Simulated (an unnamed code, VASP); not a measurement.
**Two plane-wave programs on Li2ScCuC6N6**

```
CELL_PARAMETERS angstrom
0.00000 5.19950 5.19950
5.19950 0.00000 5.19950
5.19950 5.19950 0.00000
ATOMIC_POSITIONS crystal
Li 0.25000 0.25000 0.25000
Li 0.75000 0.75000 0.75000
Sc 0.00000 0.00000 0.00000
Cu 0.50000 0.50000 0.50000
C 0.80556 0.19444 0.19444
C 0.19444 0.80556 0.19444
C 0.19444 0.19444 0.80556
C 0.19444 0.80556 0.80556
C 0.80556 0.19444 0.80556
C 0.80556 0.80556 0.19444
N 0.69305 0.30695 0.30695
N 0.30695 0.69305 0.30695
N 0.30695 0.30695 0.69305
N 0.30695 0.69305 0.69305
N 0.69305 0.30695 0.69305
N 0.69305 0.69305 0.30695
```

Alike in both runs: task single point; functional PBE; k mesh 4 × 4 × 4; occupations gaussian, width 0.1 eV; collinear spin.

|  | VASP | unnamed code |
| --- | --- | --- |
| version | VASP 6.6.1 | unnamed code |
| potentials or method | VASP PAW PBE potentials, release 64 (Li_sv, Sc_sv, Cu, C, N) | scalar-relativistic, plane waves, PAW |
| plane-wave cutoff (eV) | 520 | 420 |
| valence electrons in the cell | 82 | 90 |

The unnamed code gave:

- gap on the k mesh at the Fermi level (eV): 0.09
- least direct gap on the mesh (eV): 0.09
- rms of the force components (eV/Å): 1.182
- net moment per atom (μB): 0.01
- size of the moment on the site where the two differ most (μB): 0.12

Q: Which values does VASP return?

A: gap on the k mesh at the Fermi level (eV): 0.13; least direct gap on the mesh (eV): 0.13; rms of the force components (eV/Å): 1.043; net moment per atom (μB): 0.00; size of the moment on the site where the two differ most (μB): 0.00.

Site moments also hang on the region over which each program counts them. Atom by atom the forces differ by 0.176 eV/Å (rms over components). VASP's potentials hold 82 valence electrons a cell and the unnamed code's 90, so a difference there can come from the potentials and not from the codes.

Noted on VASP's run: the cutoff is under 1.25 times that of the potentials, so the pressure is a little rough; the standard files for N, O and F lose accuracy on very short bonds.

Time and hardware:

|  | VASP | unnamed code |
| --- | --- | --- |
| wall time | not given | 17 s |
| run on | 1 core | 1 thread |
| processor | Intel Xeon Platinum 8488C (Sapphire Rapids) | AMD EPYC 9R45 (Zen 5) |
| launch command | `mpirun -np 1 vasp_std > vasp.out` | `dft run input.yaml --threads 1 --pin off --max-ram 2560MiB --backend cpu --events-out ev --progress --plain --runs-dir out` |

Each run was timed once on a host shared with other jobs, which can slow it. A run may also have computed things that aren't shown. The unnamed code was a development build. These times show the scale of the cost.
